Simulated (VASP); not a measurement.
# GaSiGeP: single point with PBE+D3(BJ)

System: GaSiGeP, a slab with vacuum.

```
Ga P Si Ge
1.0
     3.90093    0.00000    0.00000
    -1.95046    3.37830    0.00000
     0.00000    0.00000   18.48481
Ga P Si Ge
1 1 1 1
Direct
  0.33333 0.66667 0.26491
  0.66667 0.33333 0.24344
  0.33333 0.66667 0.55098
  0.66667 0.33333 0.51917
```

This cell differs from its parent crystal: layers slid over each other.

```json
{"Program": "VASP 6.6.1", "Task": "single point", "Functional": "PBE", "Dispersion": "D3(BJ)", "Potentials or basis": "VASP PAW PBE potentials, release 64 (Ga_d, P, Si, Ge_d)", "Cutoff": "410 eV", "k mesh": "9 × 9 × 1", "Occupations": "gaussian, width 0.1 eV", "Spin": "no spin polarisation", "Dipole correction": "yes", "Further INCAR settings": "ALGO = Normal; EDIFF = 1e-06; NBANDS = 26; NELMDL = -8"}
```

```yaml
Largest_force: 0.090 eV/Å
Band_gap_on_the_k_mesh: 0.03 eV
Dispersion_energy_per_atom: -0.176 eV
```

Forces in eV/Å, atoms in the order of the input:
```
Ga   0.000  0.000  0.036
P    0.000  0.000  0.048
Si   0.000  0.000  0.006
Ge   0.000  0.000 -0.090
```

Levels at points of the mesh, in eV from the valence-band top:
```
           k point  band 16  band 17  band 18  band 19  band 20  band 21
(0.00, 0.00, 0.00)    -0.98    -0.77    -0.77     1.10     1.41     2.37
```

Wall time 2.3 min on 1 thread of Intel Xeon 8481C (shared host), peak memory 0.35 GiB.

Caveat: the cell differs from its parent crystal (layers slid over each other); semilocal functionals underestimate gaps, and a narrow one can read as zero.
